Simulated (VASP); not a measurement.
Wanted: the native input for a VASP 6.6.1 run.

```yaml
Task: single point
Functional: PBE
Potentials_or_basis: VASP PAW PBE potentials, release 64 (Ge_d)
Cutoff: 410 eV
k_mesh: 12 × 12 × 1
Occupations: gaussian, width 0.04 eV
Spin: no spin polarisation
Dipole_correction: yes
Further_INCAR_settings: ALGO = Normal; EDIFF = 1e-06; NBANDS = 21; NELMDL = -8
```

The structure of Ge lies in POSCAR:

```
Ge
1.0
    3.9830803642      0.0000000000      0.0000000000
   -1.9915401821      3.4494487807      0.0000000000
    0.0000000000      0.0000000000     24.4800000000
Ge
2
Direct
    0.3333333333      0.6666666667      0.6812856547
    0.6666666667      0.3333333333      0.7098990074
```

These files were run (other wordings do the same):

INCAR

```
SYSTEM = Ge
PREC = Accurate
ENCUT = 410
EDIFF = 1E-6
ISMEAR = 0
SIGMA = 0.04
LREAL = .FALSE.
LASPH = .TRUE.
NELM = 120
ALGO = Normal
ISIF = 2
LWAVE = .FALSE.
LCHARG = .FALSE.
LDIPOL = .TRUE.
IDIPOL = 3
DIPOL = 0.5 0.5 0.696
GGA = PE
NBANDS = 21
GGA_COMPAT = .FALSE.
NELMDL = -8
```

KPOINTS

```
regular mesh
0
G
  12 12 1
  0 0 0
```

Potentials or basis: VASP PAW PBE potentials, release 64 (Ge_d).

The run is started by

```sh
$ cat potpaw_PBE.64/Ge_d/POTCAR > POTCAR
$ mpirun -np 1 vasp_std > vasp.out
```

It gave:

The largest force is 0.003 eV/Å and the band gap on the k mesh is zero (filled and empty bands touch).

Run time: 2.9 min on 1 thread of Intel(R) Xeon(R) Processor (Emerald Rapids), with other jobs on the host, peak memory 0.37 GiB.
